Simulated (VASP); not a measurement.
## Si2W (MoSi2 type): relaxation of cell and atoms with PBE

Si2W (MoSi2 type):

```
CELL_PARAMETERS angstrom
-1.55922 1.55922 3.82008
1.55922 -1.55922 3.82008
1.55922 1.55922 -3.82008
ATOMIC_POSITIONS crystal
W 0.00000 0.00000 0.00000
Si 0.33500 0.33500 0.00000
Si 0.66500 0.66500 0.00000
```

```
Program                : VASP 6.6.1
Task                   : relaxation of cell and atoms
Functional             : PBE
Potentials or basis    : VASP PAW PBE potentials, release 64 (W_sv, Si)
Cutoff                 : 600 eV
k mesh                 : 14 × 14 × 14
Occupations            : fermi-dirac, width 0.1 eV
Spin                   : no spin polarisation
Dipole correction      : no
Further INCAR settings : ALGO = Normal; EDIFF = 1e-06; IBRION = 2; EDIFFG = -0.005; NSW = 60; ISIF = 3
```

| Item | Value |
| --- | --- |
| Relaxed volume | 13.68 Å³/atom |
| Relaxed cell | a = 4.550 Å, b = 4.550 Å, c = 4.550 Å, α = 138.42°, β = 138.42°, γ = 60.26° |
| Space group after relaxing (to 0.1 Å) | I4/mmm (No. 139) |
| Energy gained by relaxing | 101.8 meV/atom |
| Ionic steps | 11 |
| Pressure after relaxing | 0.0 GPa |
| Band gap on the k mesh | zero (bands 11 and 12 overlap by 1.24 eV) |

Forces in eV/Å, atoms in the order of the input:
```
W    0.000  0.000  0.000
Si   0.000  0.000  0.002
Si   0.000  0.000 -0.002
```

The path:
```tsv
step	energy change (eV)	largest force (eV/Å)	pressure (GPa)	volume (Å³)
1	0.0000	0.3934	27.36	37.15
2	0.6037	0.5556	-27.60	49.72
3	-0.3027	0.0900	-1.29	41.25
4	-0.3037	0.0708	-0.13	41.03
5	-0.3037	0.0642	0.32	40.95
6	-0.3051	0.0134	0.26	41.00
7	-0.3052	0.0258	0.27	40.99
8	-0.3053	0.0114	-0.33	41.10
9	-0.3053	0.0185	-0.04	41.05
10	-0.3053	0.0176	-0.06	41.05
11	-0.3053	0.0024	-0.01	41.04
```

Final structure:
```
CELL_PARAMETERS angstrom
-1.61482 1.61482 3.93500
1.61482 -1.61482 3.93500
1.61482 1.61482 -3.93500
ATOMIC_POSITIONS crystal
W 0.00000 0.00000 0.00000
Si 0.33449 0.33449 0.00000
Si 0.66551 0.66551 0.00000
```

Levels at points of the mesh, in eV from the Fermi level:
```
           k point  band 9  band 10  band 11  band 12  band 13  band 14
(0.00, 0.00, 0.00)   -2.81    -2.81     0.60     2.64     2.98     3.03
(0.50, 0.00, 0.00)   -2.75    -2.72    -0.42     2.64     2.75     3.90
(0.50, 0.50, 0.00)   -4.96    -3.20    -1.75     2.72     2.90     3.06
(0.50, 0.50, 0.50)   -0.85    -0.85    -0.49    -0.49     0.77     4.43
```

Run time: 13 min on 1 thread of Intel(R) Xeon(R) Platinum 8488C (Sapphire Rapids) (shared host), peak memory 0.33 GiB.

Caveat: spin-orbit coupling is left out, which moves the levels of the heavy elements.
